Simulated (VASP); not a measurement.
The system is SiB5.

```
Si B
1.0
     3.37419    0.00000    0.00000
    -1.68710    2.92214    0.00000
     0.00000    0.00000    6.19853
Si B
1 5
Direct
  0.00000 0.00000 0.50000
  0.33333 0.66667 0.39590
  0.66667 0.33333 0.60410
  0.33333 0.66667 0.00862
  0.66667 0.33333 0.99138
  0.00000 0.00000 0.00000
```

The cell was generated, and may not be a known phase.

```yaml
Program: VASP 6.6.1
Task: relaxation of cell and atoms
Functional: PBE
Potentials_or_basis: VASP PAW PBE potentials, release 64 (Si, B)
Cutoff: 500 eV
k_mesh: 6 × 6 × 3
Occupations: gaussian, width 0.2 eV
Spin: no spin polarisation
```

At the start: pressure -13.7 GPa; volume 10.19 Å³/atom.

Question: How do energy, volume and symmetry change on relaxing?

Answer: Over 23 steps the energy falls by 680.4 meV/atom and the volume is 8.65 Å³/atom (-15.1 %); space group P-3m1 (No. 164, to 0.1 Å) before and after.

Step by step:
```
step  energy change (eV)  largest force (eV/Å)  pressure (GPa)  volume (Å³)
   1              0.0000                1.7986          -13.72        61.12
   2             -0.7866                2.4452            2.83        53.71
   3             -0.8726                2.7109           13.92        50.64
   4             -1.3066                2.8336           16.48        49.36
   5             -1.9916                0.6553           34.97        45.63
   6             -1.9923                2.0528           26.53        46.82
   7             -2.0391                1.5489           30.03        46.27
   8             -2.5105                0.3486           17.07        48.84
   9             -2.5840                1.2878           11.13        50.43
  10             -2.8075                0.3709            2.05        52.62
  11             -2.8570                0.9725           -5.72        54.92
  12             -2.8606                0.8730           -4.36        54.47
  13             -2.9546                0.9555           -4.02        54.42
  14             -3.2471                1.9180           -2.73        54.16
  15             -3.8260                1.8408           -2.06        53.18
  16             -3.8990                1.6290           -2.01        52.48
  17             -3.9806                0.8587           -2.14        52.18
  18             -3.9842                0.6401           -2.07        52.11
  19             -4.0453                0.4015           -0.88        51.89
  20             -4.0756                0.3001            0.89        51.61
  21             -4.0758                0.3421            1.07        51.58
  22             -4.0802                0.1891            0.57        51.72
  23             -4.0823                0.0463           -0.06        51.89
```

Final structure:
```yaml
crystal:
  lattice:
    - [2.88315, 0.00000, 0.00000]
    - [-1.44157, 2.49688, 0.00000]
    - [0.00000, 0.00000, 7.20837]
  atoms:
    - { symbol: Si, position: [0.00000, 0.00000, 0.50000] }
    - { symbol: B, position: [0.33333, 0.66667, 0.30975] }
    - { symbol: B, position: [0.66667, 0.33333, 0.69025] }
    - { symbol: B, position: [0.33333, 0.66667, 0.07617] }
    - { symbol: B, position: [0.66667, 0.33333, 0.92383] }
    - { symbol: B, position: [0.00000, 0.00000, 0.00000] }
```

Caveat: the volume moved by over 15 % at a fixed basis, so the end points are rough; an odd number of electrons without spin polarisation forces a metal; a magnetic or distorted state may lie lower; the relaxation stopped at a loose force limit of 0.08 eV/Å, so its end isn't a converged minimum.

Cost: the PBE cell relaxation behind this (6 atoms in its input) took 8.1 min of wall time on one MPI rank of Intel Xeon (Emerald Rapids). Launch command: `mpirun -np 1 vasp_std > vasp.out`. The host was shared with other jobs, which can slow a run.
